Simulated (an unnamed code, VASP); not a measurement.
## Mg2CdO3 in VASP and in the unnamed code

```
Mg Cd O
1.0
     3.42439    0.00000    0.00000
    -1.71220    2.96561    0.00000
     0.00000    0.00000    8.38801
Mg Cd O
2 1 3
Cartesian
  1.7122 0.9885 6.9900
  0.0000 1.9771 1.3980
  0.0000 0.0000 4.1940
  0.0000 1.9771 5.5920
  1.7122 0.9885 2.7960
  0.0000 0.0000 0.0000
```

Alike in both runs: task relaxation of cell and atoms; functional PBE; k mesh 6 × 6 × 2; occupations gaussian, width 0.1 eV; no spin polarisation.

|  | VASP | unnamed code |
| --- | --- | --- |
| version | VASP 6.6.1 | unnamed code |
| potentials or method | VASP PAW PBE potentials, release 64 (Mg, Cd, O) | scalar-relativistic, plane waves, PAW |
| plane-wave cutoff (eV) | 600 | 420 |
| valence electrons in the cell | 34 | 58 |

The unnamed code gave:

| Quantity | Value |
| --- | --- |
| gap on the k mesh at the Fermi level, each at its own relaxed structure (eV) | 1.95 |
| relaxed volume (Å³/atom) | 10.93 |
| relaxed length of the cell vector where the two differ most in proportion (Å) | 3.118 |

Problem. Which values does VASP return?

Solution. gap on the k mesh at the Fermi level, each at its own relaxed structure (eV): 1.92; relaxed volume (Å³/atom): 10.91; relaxed length of the cell vector where the two differ most in proportion (Å): 3.116.

VASP's potentials hold 34 valence electrons a cell and the unnamed code's 58, so a difference there can come from the potentials and not from the codes.

Noted on VASP's run: the volume moved by over 15 %.

Time and hardware:

|  | VASP | unnamed code |
| --- | --- | --- |
| wall time | not given | 43 s |
| run on | 1 core | 1 thread |
| processor | Intel Xeon Platinum 8488C (Sapphire Rapids) | Arm Neoverse N1 |
| launch command | `mpirun -np 1 vasp_std > vasp.out` | `dft run input.yaml --threads 1 --pin off --max-ram 2560MiB --backend cpu --events-out ev --progress --plain --runs-dir out` |

Each time is that of a single run on a host shared with other jobs, which can slow it. The unnamed code's time covers its whole relaxation, of 9 steps. The unnamed code was a development build. These times show the scale of the cost.
